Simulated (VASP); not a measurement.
# Ca: single point with PBEsol

Ca:

```xyz
1
Lattice="0.0000 2.8717 2.8717 2.8717 0.0000 2.8717 2.8717 2.8717 0.0000" Properties=species:S:1:pos:R:3 pbc="T T T"
Ca    0.0000    0.0000    0.0000
```

| Property | Result |
| --- | --- |
| Program | VASP 6.6.1 |
| Task | single point |
| Functional | PBEsol |
| Potentials or basis | VASP PAW PBE potentials, release 64 (Ca_sv) |
| Cutoff | 400 eV |
| k mesh | 10 × 10 × 10 |
| Occupations | fermi-dirac, width 0.1 eV |
| Spin | no spin polarisation |
| Dipole correction | no |
| k mesh for the DOS | 15 × 15 × 15 |
| Occupations for the DOS | tetrahedron |
| Further INCAR settings | ALGO = Normal; EDIFF = 1e-06 |

| Quantity | Value |
| --- | --- |
| Valence electrons inside the program's atomic spheres | Ca 8.05 |

Levels at points of the mesh, in eV from the Fermi level:
```csv
k point,band 1,band 2,band 3,band 4,band 5,band 6,band 7,band 8,band 9
"(0.00, 0.00, 0.00)",-42.11,-23.11,-23.11,-23.11,-3.82,2.17,2.17,2.17,3.11
```

It took 35 s on 1 thread of Intel(R) Xeon(R) Processor (Emerald Rapids), with other jobs on the host, peak memory 0.17 GiB.
